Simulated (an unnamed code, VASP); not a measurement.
# One calculation of PtSe2, two programs

```
Se Pt
1.0
     3.67711    0.00000    0.00000
    -1.83855    3.18447    0.00000
     0.00000    0.00000   18.61230
Se Pt
2 1
Direct
  0.33333 0.66667 0.42982
  0.66667 0.33333 0.57018
  0.00000 0.00000 0.50000
```

Alike in both runs: task single point; functional PBEsol; k mesh 12 × 12 × 1; occupations gaussian, width 0.03 eV; no spin polarisation.

|  | VASP | unnamed code |
| --- | --- | --- |
| version | VASP 6.6.1 | unnamed code |
| potentials or method | VASP PAW PBE potentials, release 64 (Se, Pt) | scalar-relativistic, plane waves, PAW |
| plane-wave cutoff (eV) | 400 | 420 |
| valence electrons in the cell | 22 | 50 |

|  | VASP | unnamed code | unnamed code less VASP |
| --- | --- | --- | --- |
| gap on the k mesh at the Fermi level (eV) | 1.39 | 1.40 | +0.008 |
| least direct gap on the mesh (eV) | 1.68 | 1.69 | +0.005 |
| rms of the force components (eV/Å) | 0.022 | 0.016 | -0.0064 |

VASP's potentials were made for PBE, not for PBEsol, and the unnamed code warns of the same on its side. VASP's potentials hold 22 valence electrons a cell and the unnamed code's 50, so a difference there can come from the potentials and not from the codes.

Neither program's run includes spin-orbit coupling.

How long it took:

- unnamed code: 4.5 s of wall time on 4 threads of an Intel Xeon Platinum 8375C (Ice Lake), started by `dft run input.yaml --threads 4 --pin off --max-ram 12288MiB --backend cpu --events-out ev --progress --plain --runs-dir out`.

Each time is that of a single run on a shared host, so it is rough. A time includes anything else that the run computed. The unnamed code was a development build. These times show the scale of the cost.
